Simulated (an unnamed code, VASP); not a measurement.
# Two plane-wave programs on Al3BP4

POSCAR

```
Al3BP4
1.0
    5.3075698392      0.0000000000      0.0000000000
    0.0000000000      5.3075698392      0.0000000000
    0.0000000000      0.0000000000      5.3075698392
B P Al
1 4 3
Direct
    0.0000000000      0.0000000000      0.0000000000
    0.2268043483      0.2268043483      0.2268043483
    0.7731956517      0.7731956517      0.2268043483
    0.7731956517      0.2268043483      0.7731956517
    0.2268043483      0.7731956517      0.7731956517
    0.5000000000      0.5000000000      0.0000000000
    0.5000000000      0.0000000000      0.5000000000
    0.0000000000      0.5000000000      0.5000000000
```

The input INCAR.step1:

```
SYSTEM = Al3BP4
  PREC = Accurate
  ENCUT = 520
  ISMEAR = 0
  SIGMA = 0.01
  LREAL = .FALSE.
  LASPH = .TRUE.
  NELM = 80
  NBANDS = 26
  GGA = PE
  ALGO = Normal
  EDIFF = 1E-4
  LWAVE = .TRUE.
  LCHARG = .FALSE.
```

The input INCAR.step2:

```
SYSTEM = Al3BP4
  PREC = Accurate
  ENCUT = 520
  EDIFF = 1E-6
  ISMEAR = 0
  SIGMA = 0.01
  LREAL = .FALSE.
  LASPH = .TRUE.
  NELM = 80
  ALGO = Normal
  ISIF = 2
  LWAVE = .FALSE.
  LCHARG = .FALSE.
  METAGGA = R2SCAN
  LMIXTAU = .TRUE.
  NBANDS = 26
  ISTART = 1
```

File KPOINTS:

```
regular mesh
0
G
  4 4 4
  0 0 0
```

Input for the unnamed code:

```yaml
crystal:
  lattice:
    - [5.3075698392, 0.0, 0.0]
    - [0.0, 5.3075698392, 0.0]
    - [0.0, 0.0, 5.3075698392]
  atoms:
    - { symbol: B, position: [0.0, 0.0, 0.0] }
    - { symbol: P, position: [0.2268043483, 0.2268043483, 0.2268043483] }
    - { symbol: Al, position: [0.5, 0.5, 0.0] }
    - { symbol: P, position: [0.7731956517, 0.7731956517, 0.2268043483] }
    - { symbol: Al, position: [0.5, 0.0, 0.5] }
    - { symbol: P, position: [0.7731956517, 0.2268043483, 0.7731956517] }
    - { symbol: Al, position: [0.0, 0.5, 0.5] }
    - { symbol: P, position: [0.2268043483, 0.7731956517, 0.7731956517] }
kpoints:
  mp_grid: { grid: [4, 4, 4] }
hamiltonian:
  xc: r2scan
scf:
  occupations: { method: fixed }
  n_extra_bands: 6
output:
  forces: true
  stress: true
  eigenvalues: true
```

Alike in both runs: task single point; functional r2SCAN; k mesh 4 × 4 × 4; no spin polarisation.

```csv
,VASP,unnamed code
version,VASP 6.6.1,unnamed code
potentials or method,"VASP PAW PBE potentials, release 64 (B, P, Al)","plane waves, PAW"
plane-wave cutoff (eV),520,500
occupations,"gaussian, width 0.01 eV",fixed
valence electrons in the cell,32,32
```

|  | VASP | unnamed code | unnamed code less VASP |
| --- | --- | --- | --- |
| gap on the k mesh at the Fermi level (eV) | 1.27 | 1.26 | -0.009 |
| pressure (GPa) | -3.2 | -2.9 | +0.33 |
| rms of the force components (eV/Å) | 0.023 | 0.017 | -0.0062 |

VASP's potentials were made for PBE, not for r2SCAN.

Run times:

|  | unnamed code | VASP |
| --- | --- | --- |
| wall time | 4.4 s | not given |
| run on | 2 threads | 1 core |
| processor | Arm Neoverse V1 | Intel Xeon 6975P-C |
| launch command | `dft run input.yaml --threads 2 --pin off --max-ram 3686MiB --backend cpu --events-out ev --progress --plain --runs-dir out` | `mpirun -np 1 vasp_std > vasp.out` |

Each time is that of a single run on a shared host, so it is rough. A run may also have computed things that aren't shown. The unnamed code was a development build. These times show the scale of the cost.
